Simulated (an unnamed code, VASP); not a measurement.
**One calculation of KF, two programs**

```
CELL_PARAMETERS angstrom
3.17887 0.00000 0.00000
0.00000 3.17887 0.00000
0.00000 0.00000 3.17887
ATOMIC_POSITIONS crystal
K 0.00000 0.00000 0.00000
F 0.50000 0.50000 0.50000
```

Alike in both runs: task single point; functional PBE; dispersion D3(BJ); k mesh 6 × 6 × 6; no spin polarisation.

|  | VASP | unnamed code |
| --- | --- | --- |
| version | VASP 6.6.1 | unnamed code |
| potentials or method | VASP PAW PBE potentials, release 64 (K_sv, F) | plane waves |
| plane-wave cutoff (eV) | 600 | 420 |
| occupations | gaussian, width 0.01 eV | fixed |
| valence electrons in the cell | 16 | 16 |

The unnamed code gave:

| Property | Result |
| --- | --- |
| gap on the k mesh at the Fermi level (eV) | 6.82 |
| pressure (GPa) | 1.1 |

Task: Estimate VASP's values.

Result: gap on the k mesh at the Fermi level (eV): 6.80; pressure (GPa): 1.1.

How long it took:

- unnamed code: 0.73 s of wall time on 4 threads (processor not recorded), started by `dft run input.yaml --threads 4 --pin off --max-ram 3686MiB --backend cpu --events-out ev --progress --plain --runs-dir out`.

Each run was timed once on a shared host, so it is rough. A time includes anything else that the run computed. The unnamed code was a development build. These times show the scale of the cost.
